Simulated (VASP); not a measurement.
# P (Fd-3m) in VASP: single point with r2SCAN

Aim: the single point of P with r2SCAN.

All numbers are computed with VASP 6.6.1; they aren't measurements. Logs are shortened: lines on timing, memory, paths and dates and some standing lists are left out, and cuts for length are marked.

### 1 The cell of the first run

Symmetry: Fd-3m, No. 227, cubic system. The conventional cell has a = 5.390 Å, b = 5.390 Å, c = 5.390 Å, α = 90.00°, β = 90.00°, γ = 90.00°. P (site symmetry -43m) has 4 P at 2.33 Å within 3.1 Å.

This isn't the form of P at room conditions, which is orthorhombic.

### 2 Single point, r2SCAN

File POSCAR:

```
P
1.0
    0.0000000000      2.6952238640      2.6952238640
    2.6952238640      0.0000000000      2.6952238640
    2.6952238640      2.6952238640      0.0000000000
P
2
Direct
    1.0000000000      1.0000000000      1.0000000000
    0.2500000000      0.2500000000      0.2500000000
```

File INCAR.step1:

```
ALGO = Normal ; EDIFF = 1E-5
ENCUT = 550 ; GGA = PE
GGA_COMPAT = False ; ISMEAR = -1
LASPH = True ; LCHARG = False
LREAL = False ; LWAVE = True
NBANDS = 12 ; NELM = 120
PREC = Accurate ; SIGMA = 0.02
```

File INCAR.step2:

```
ALGO = Normal ; EDIFF = 1E-6
ENCUT = 550 ; GGA_COMPAT = False
ISIF = 2 ; ISMEAR = -1
ISTART = 1 ; LASPH = True
LCHARG = False ; LMIXTAU = True
LREAL = False ; LWAVE = False
METAGGA = R2SCAN ; NBANDS = 12
NELM = 120 ; PREC = Accurate
SIGMA = 0.02
```

File KPOINTS:

```
k-points
0
Gamma
  15 15 15
```

Potentials or basis: VASP PAW PBE potentials, release 64 (P).

Launch:

```console
$ cat potpaw_PBE.64/P/POTCAR > POTCAR
$ cp INCAR.step1 INCAR
$ mpirun -np 1 vasp_std > vasp.out
$ cp INCAR.step2 INCAR
$ mpirun -np 1 vasp_std > vasp.out
```

OUTCAR:

```text
EDIFF = 1E-6
   ENCUT = 550
   ISIF = 2
   ISMEAR = -1
   ISTART = 1
   LASPH = True
   LREAL = False
   METAGGA = R2SCAN
   NELM = 120
   PREC = Accurate

 ion  position               nearest neighbor table
   1  0.000  0.000  0.000-   2 2.33   2 2.33   2 2.33   2 2.33
   2  0.250  0.250  0.250-   1 2.33   1 2.33   1 2.33   1 2.33

  LATTYP: Found a face centered cubic cell.
 ALAT       =     5.3904477280

  Lattice vectors:

 A1 = (   0.0000000000,   2.6952238640,   2.6952238640)
 A2 = (   2.6952238640,   0.0000000000,   2.6952238640)
 A3 = (   2.6952238640,   2.6952238640,   0.0000000000)

Analysis of symmetry for initial positions (statically):
=====================================================================
 Subroutine PRICEL returns:
 Original cell was already a primitive cell.

 Routine SETGRP: Setting up the symmetry group for a
 face centered cubic supercell.

 Subroutine GETGRP returns: Found 48 space group operations
 (whereof 24 operations were pure point group operations)
 out of a pool of 48 trial point group operations.

The static configuration has the point symmetry T_d .
 The point group associated with its full space group is O_h .

Analysis of symmetry for dynamics (positions and initial velocities):
=====================================================================
 Subroutine PRICEL returns:
 Original cell was already a primitive cell.

 Routine SETGRP: Setting up the symmetry group for a
 face centered cubic supercell.

 Subroutine GETGRP returns: Found 48 space group operations
 (whereof 24 operations were pure point group operations)
 out of a pool of 48 trial point group operations.

The dynamic configuration has the point symmetry T_d .
 The point group associated with its full space group is O_h .

 Subroutine INISYM returns: Found 48 space group operations
 (whereof 24 operations are pure point group operations),
 and found     1 'primitive' translations

----------------------------------------------------------------------------------------

                                     Primitive cell

  volume of cell :      39.1575

  direct lattice vectors                    reciprocal lattice vectors
     0.000000000  2.695223864  2.695223864    -0.185513347  0.185513347  0.185513347
     2.695223864  0.000000000  2.695223864     0.185513347 -0.185513347  0.185513347
     2.695223864  2.695223864  0.000000000     0.185513347  0.185513347 -0.185513347

  length of vectors
     3.811622142  3.811622142  3.811622142     0.321318543  0.321318543  0.321318543

  position of ions in fractional coordinates (direct lattice)
     0.000000000  0.000000000  0.000000000
     0.250000000  0.250000000  0.250000000

  ion indices of the primitive-cell ions
   primitive index   ion index
                 1           1
                 2           2

----------------------------------------------------------------------------------------

 KPOINTS: k-points

Automatic generation of k-mesh.
 Grid dimensions read from file:
 generate k-points for:   15   15   15

 Generating k-lattice:

  Cartesian coordinates                     Fractional coordinates (reciprocal lattice)
    -0.012367556  0.012367556  0.012367556     0.066666667  0.000000000  0.000000000
     0.012367556 -0.012367556  0.012367556     0.000000000  0.066666667  0.000000000
     0.012367556  0.012367556 -0.012367556     0.000000000  0.000000000  0.066666667

  Length of vectors
     0.021421236  0.021421236  0.021421236

  Shift w.r.t. Gamma in fractional coordinates (k-lattice)
     0.000000000  0.000000000  0.000000000

 Subroutine IBZKPT returns following result:
 ===========================================

 Found    120 irreducible k-points:

 Following reciprocal coordinates:
            Coordinates               Weight
  0.000000  0.000000  0.000000      1.000000
  0.066667  0.000000  0.000000      8.000000
  0.133333  0.000000  0.000000      8.000000
  0.200000  0.000000  0.000000      8.000000
  0.266667  0.000000  0.000000      8.000000
  0.333333  0.000000  0.000000      8.000000
[... 16 lines left out ...]
  0.133333  0.133333  0.000000      6.000000
  0.200000  0.133333  0.000000     24.000000
 [... further k-points ...]
   k-points           NKPTS =    120   k-points in BZ     NKDIM =    120   number of bands    NBANDS=     12
   number of dos      NEDOS =    301   number of ions     NIONS =      2
   total plane-waves  NPLWV =  27000
   dimension x,y,z NGX =    30 NGY =   30 NGZ =   30
   dimension x,y,z NGXF=    60 NGYF=   60 NGZF=   60
   ions per type =               2
   NGX,Y,Z   is equivalent  to a cutoff of  13.08, 13.08, 13.08 a.u.
   NGXF,Y,Z  is equivalent  to a cutoff of  26.17, 26.17, 26.17 a.u.
 SYSTEM =  unknown system
   PREC   = accura    normal or accurate (medium, high low for compatibility)
   ISTART =      1    job   : 0-new  1-cont  2-samecut
   ICHARG =      0    charge: 1-file 2-atom 10-const
   ISPIN  =      1    spin polarized calculation?
   LNONCOLLINEAR =      F non collinear calculations
   LSORBIT =      F    spin-orbit coupling
   LASPH  =      T    aspherical Exc in radial PAW
   ENCUT  =  550.0 eV  40.42 Ry    6.36 a.u.   7.29  7.29  7.29*2*pi/ulx,y,z
   NELM   =    120;   NELMIN=  2; NELMDL=  0     # of ELM steps
   EDIFF  = 0.1E-05   stopping-criterion for ELM
   LREAL  =      F    real-space projection
   EDIFFG = 0.1E-04   stopping-criterion for IOM
   NSW    =      0    number of steps for IOM
   IBRION =     -1    ionic relax: 0-MD 1-quasi-New 2-CG
   NFREE  =      0    steps in history (QN), initial steepest desc. (CG)
   ISIF   =      2    stress and relaxation
   ISYM   =      2    0-nonsym 1-usesym 2-fastsym
   POTIM  = 0.5000    time-step for ionic-motion
   TEBEG  =    0.0;   TEEND  =   0.0 temperature during run
   PSTRESS=    0.0 pullay stress
   NELECT =      10.0000    total number of electrons
   NUPDOWN=      -1.0000    fix difference up-down
   EMIN   =  10.00;   EMAX   =-10.00  energy-range for DOS
   EFERMI =   0.00;   METHOD = LEGACY
   ISMEAR =    -1;   SIGMA  =   0.02  broadening in eV -4-tet -1-fermi 0-gaus
   EFERMI_NEDOS =   21; number of points for ismear=-14 and -15
   IALGO  =     38    algorithm
   IMIX   =      4    mixing-type and parameters
     AMIX     =   0.40;   BMIX     =  1.00
     AMIX_MAG =   1.60;   BMIX_MAG =  1.00
  volume/ion in A,a.u.               =      19.58       132.12
  Fermi-wavevector in a.u.,A,eV,Ry     =   1.038652  1.962767 14.677933  1.078798
  Thomas-Fermi vector in A             =   2.173146
   LORBIT       =      0    0 simple, 1 ext, 2 COOP (PROOUT), +10 PAW based schemes
   METAGGA = R2SCAN    functional components
   LHFCALC =     F    Hartree Fock is set to
   AEXX    =    0.0000 exact exchange contribution
   IVDW    =     0    specifies the selected vdW correction
   LEPSILON=     F    determine dielectric tensor
   LRPA    =     F    only Hartree local field effects (RPA)
 non-spin polarized calculation
  energy-cutoff  :      550.00
  volume of cell :       39.16
 maximum number of plane-waves:      1169
 NGX is ok and might be reduce to    30

 number of electron       9.9999999 magnetization

 Free energy of the ion-electron system (eV)
  ---------------------------------------------------
  ext. energy  EPLUGINS =         0.00000000
  ---------------------------------------------------
  free energy    TOTEN  =       -16.60792740 eV

  energy without entropy =      -16.60585846  energy(sigma->0) =      -16.60689293

 E-fermi :   6.6025     XC(G=0): -10.2428

 val. band max:        6.6015467070   @ k =   0.0667   0.0000   0.0000
 cond. band min:       6.6155596066   @ k =   0.2000   0.2000   0.0000
 fundamental gap:      0.0140128996
 Fermi energy:         6.6025451306

 k-point     1 :       0.0000    0.0000    0.0000
  band No.  band energies     occupation
      1      -9.7829      2.00000
      2       3.0488      2.00000
      3       3.0488      2.00000
      4       3.0488      2.00000
      5       3.5098      2.00000
      6       6.4822      1.99514
      7       6.4822      1.99514
      8       6.4822      1.99514
      9      13.1833      0.00000
     10      13.5803      0.00000
     11      13.5803      0.00000
     12      17.4180      0.00000

 k-point     2 :       0.0667    0.0000    0.0000
  band No.  band energies     occupation
      1      -9.7270      2.00000
      2       2.0096      2.00000
      3       2.9710      2.00000
      4       2.9710      2.00000
      5       4.3114      2.00000
      6       6.6015      1.02496
      7       6.6015      1.02496
      8       6.6586      0.11452
      9      13.4006      0.00000
     10      13.4247      0.00000
     11      13.4247      0.00000
     12      17.2187      0.00000

 k-point     3 :       0.1333    0.0000    0.0000
  band No.  band energies     occupation
      1      -9.5609      2.00000
      2       0.7260      2.00000
      3       2.7757      2.00000
      4       2.7757      2.00000
      5       4.7581      2.00000
      6       6.9042      0.00000
      7       6.9042      0.00000
      8       7.3487      0.00000
      9      13.1315      0.00000
     10      13.1315      0.00000
     11      13.9600      0.00000
     12      16.8448      0.00000
[... 286 lines left out ...]
 k-point    23 :       0.1333    0.1333    0.0000
  band No.  band energies     occupation
      1      -9.4851      2.00000
      2       0.6118      2.00000
      3       2.3352      2.00000
      4       2.3352      2.00000
      5       5.7933      2.00000
      6       6.0218      2.00000
      7       7.5692      0.00000
      8       7.5692      0.00000
      9      12.1870      0.00000
     10      13.9430      0.00000
     11      14.2645      0.00000
     12      17.9511      0.00000

 k-point    24 :       0.2000    0.1333    0.0000
  band No.  band energies     occupation
      1      -9.2834      2.00000
      2      -0.2286      2.00000
      3       2.0687      2.00000
      4       2.0759      2.00000
      5       5.9376      2.00000
      6       6.1816      2.00000
      7       8.0304      0.00000
      8       8.2086      0.00000
      9      11.8981      0.00000
     10      14.0422      0.00000
     11      14.8510      0.00000
     12      17.7386      0.00000

 [... further k-points ...]

------------------------ aborting loop because EDIFF is reached ----------------------------------------

  FORCE on cell =-STRESS in cart. coord.  units (eV):
  Direction    XX          YY          ZZ          XY          YZ          ZX
  --------------------------------------------------------------------------------------
  -------------------------------------------------------------------------------------
  Total        0.1683081      0.1683081      0.1683081      0.0000000      0.0000000     -0.0000000
  in kB        6.8865417      6.8865417      6.8865417      0.0000000      0.0000000     -0.0000000
  external PRESSURE =       6.8865417 kB  Pullay stress =       0.0000000 kB

 VOLUME and BASIS-vectors are now :
 -----------------------------------------------------------------------------
  energy-cutoff  :      550.00
  volume of cell :       39.16
      direct lattice vectors                 reciprocal lattice vectors
     0.000000000  2.695223864  2.695223864    -0.185513347  0.185513347  0.185513347
     2.695223864  0.000000000  2.695223864     0.185513347 -0.185513347  0.185513347
     2.695223864  2.695223864  0.000000000     0.185513347  0.185513347 -0.185513347

 POSITION                                       TOTAL-FORCE (eV/Angst)
 -----------------------------------------------------------------------------------
      0.00000      0.00000      0.00000        -0.000000     -0.000000     -0.000000
      1.34761      1.34761      1.34761         0.000000      0.000000      0.000000
 -----------------------------------------------------------------------------------
    total drift:                                0.000000     -0.000000     -0.000000

  FREE ENERGIE OF THE ION-ELECTRON SYSTEM (eV)
  ---------------------------------------------------
  free  energy   TOTEN  =       -16.6079274009 eV

  energy  without entropy=      -16.6058584623  energy(sigma->0) =      -16.60689293
```

It took 3.4 min on 1 thread of Intel Xeon (Emerald Rapids), shared host; peak memory 0.19 GiB.

What came out:

```
Free energy            : -16.6079 eV
Pressure               : 0.7 GPa
Band gap on the k mesh : zero (bands 5 and 6 overlap by 2.30 eV)
```

Levels at points of the mesh, in eV from the Fermi level:
```csv
k point,band 3,band 4,band 5,band 6,band 7,band 8
"(0.00, 0.00, 0.00)",-3.55,-3.55,-3.09,-0.12,-0.12,-0.12
```

Caveat: the PAW data sets were made with another functional, which shifts forces and pressure a little.
